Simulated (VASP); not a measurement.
# Te: electric field gradients with LDA

The system is Te.

```
Te
1.0
     4.45800    0.02229    0.02229
    -2.20970    3.84960    0.00816
     0.02962    0.02962    5.92500
Te
3
Direct
  0.74500 0.00000 0.33333
  0.00000 0.74500 0.66667
  0.25500 0.25500 0.00000
```

This cell differs from its parent crystal: equal xy, yz and zx shear strains of +1 %.

```json
{"Program": "VASP 6.6.1", "Task": "electric field gradients", "Functional": "LDA", "Potentials or basis": "VASP PAW LDA potentials, release 64 (Te)", "Cutoff": "520 eV", "k mesh": "9 × 9 × 6", "Occupations": "fermi-dirac, width 0.08 eV", "Spin": "no spin polarisation", "Dipole correction": "no", "Further INCAR settings": "ALGO = Normal; EDIFF = 1e-08; NBANDS = 16"}
```

The pressure is -0.2 GPa and the largest force is 0.568 eV/Å. The band gap on the k mesh is 0.07 eV. The largest electric field gradient by atom is Te -548.2, -565.5, -555.1 V/Å².

Forces in eV/Å, atoms in the order of the input:
```
Te  -0.566 -0.015  0.051
Te   0.270 -0.407  0.051
Te   0.296  0.422 -0.102
```

Stress tensor (GPa, compression positive):
```
-0.17  0.05 -0.29
 0.05 -0.62 -0.50
-0.29 -0.50  0.32
```

Levels at points of the mesh, in eV from the valence-band top:
```tsv
k point	band 6	band 7	band 8	band 9	band 10	band 11	band 12	band 13
(0.00, 0.00, 0.00)	-2.87	-1.65	-1.63	-0.61	0.98	1.11	1.74	4.81
(0.00, 0.00, 0.50)	-2.63	-1.35	-1.12	-1.08	0.59	0.69	0.74	3.99
```

Electric field gradients, principal values (V/Å²):
| atom | least | middle | greatest (by size) |
| --- | --- | --- | --- |
| 1 Te | 173.781 | 374.381 | -548.162 |
| 2 Te | 179.533 | 386.002 | -565.535 |
| 3 Te | 177.996 | 377.137 | -555.133 |

It took 4 min on 1 thread of Intel(R) Xeon(R) Platinum 8488C (Sapphire Rapids), on a shared host, peak memory 0.43 GiB.

Caveat: the cell differs from its parent crystal (equal xy, yz and zx shear strains of +1 %); the smearing spreads over this small gap; without QUAD_EFG the Cq values of the log hold for a quadrupole moment of 1 mb, not for the nuclei; spin-orbit coupling is left out, which moves the levels of the heavy elements. A k mesh can miss the band edges.
